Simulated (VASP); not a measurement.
Wanted: the native input for a VASP 6.6.1 run.

```yaml
Task: single point
Functional: PBE
Potentials_or_basis: VASP PAW PBE potentials, release 64 (Ni, Al)
Cutoff: 600 eV
k_mesh: 12 × 12 × 12
Occupations: gaussian, width 0.1 eV
Spin: no spin polarisation
Dipole_correction: no
Further_INCAR_settings: ALGO = Normal; EDIFF = 1e-06; NBANDS = 24
```

The structure of AlNi3 lies in POSCAR:

```
AlNi3
1.0
    3.5646657995      0.0000000000      0.0000000000
    0.0000000000      3.5646657995      0.0000000000
    0.0000000000      0.0000000000      3.5646657995
Ni Al
3 1
Direct
    0.0000000000      0.5000000000      0.5000000000
    0.5000000000      0.0000000000      0.5000000000
    0.5000000000      0.5000000000      0.0000000000
    0.0000000000      0.0000000000      0.0000000000
```

These files were run (other wordings do the same):

INCAR

```
  PREC = Accurate
  ENCUT = 600
  EDIFF = 1E-6
  ISMEAR = 0
  SIGMA = 0.1
  LREAL = False
  LASPH = True
  NELM = 120
  ALGO = Normal
  ISIF = 2
  LWAVE = False
  LCHARG = False
  GGA = PE
  NBANDS = 24
  GGA_COMPAT = False
```

KPOINTS

```
regular mesh
0
Gamma
  12 12 12
```

Potentials or basis: VASP PAW PBE potentials, release 64 (Ni, Al).

Command:

```sh
$ cat potpaw_PBE.64/Ni/POTCAR potpaw_PBE.64/Al/POTCAR > POTCAR
$ mpirun -np 1 vasp_std > vasp.out
```

It gave:

```json
{
 "Pressure": "0.1 GPa",
 "Band gap on the k mesh": "zero (an odd number of electrons rules out a gap without spin polarisation)"
}
```

Wall time 110 s on 1 thread of Intel(R) Xeon(R) Processor (Emerald Rapids), with other jobs on the host, peak memory 0.22 GiB.
